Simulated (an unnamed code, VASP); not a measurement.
## BaHfO3 in VASP and in the unnamed code

```
CELL_PARAMETERS angstrom
4.17705 0.00000 0.00000
0.00000 4.17705 0.00000
0.00000 0.00000 4.17705
ATOMIC_POSITIONS crystal
Ba 0.50000 0.50000 0.99800
Hf 0.00000 0.00000 0.49799
O 0.00000 0.50000 0.49801
O 0.50000 0.00000 0.49801
O 0.00000 0.00000 0.99800
```

Alike in both runs: task single point; functional r2SCAN; k mesh 6 × 6 × 6; no spin polarisation.

|  | VASP | unnamed code |
| --- | --- | --- |
| version | VASP 6.6.1 | unnamed code |
| potentials or method | VASP PAW PBE potentials, release 64 (Ba_sv, Hf_pv, O) | plane waves, PAW |
| plane-wave cutoff (eV) | 520 | 500 |
| occupations | gaussian, width 0.01 eV | fixed |
| valence electrons in the cell | 38 | 54 |

|  | VASP | unnamed code | unnamed code less VASP |
| --- | --- | --- | --- |
| gap on the k mesh at the Fermi level (eV) | 4.11 | 4.19 | +0.084 |
| pressure (GPa) | -0.7 | 0.0 | +0.74 |

VASP's potentials were made for PBE, not for r2SCAN. VASP's potentials hold 38 valence electrons a cell and the unnamed code's 54, so a difference there can come from the potentials and not from the codes. The unnamed code's warnings: structure snapped to symmetry.

Neither program's run includes spin-orbit coupling.

Run times:

|  | VASP | unnamed code |
| --- | --- | --- |
| wall time | not given | 4.9 s |
| run on | 1 core | 2 threads |
| processor | Intel Xeon 6975P-C (Granite Rapids) | Arm Neoverse V1 |
| launch command | `mpirun -np 1 vasp_std > vasp.out` | `dft run input.yaml --threads 2 --pin off --max-ram 3686MiB --backend cpu --events-out ev --progress --plain --runs-dir out` |

Each run was timed once on a shared host, so it is rough. A run may also have computed things that aren't shown. The unnamed code was a development build. These times show the scale of the cost.
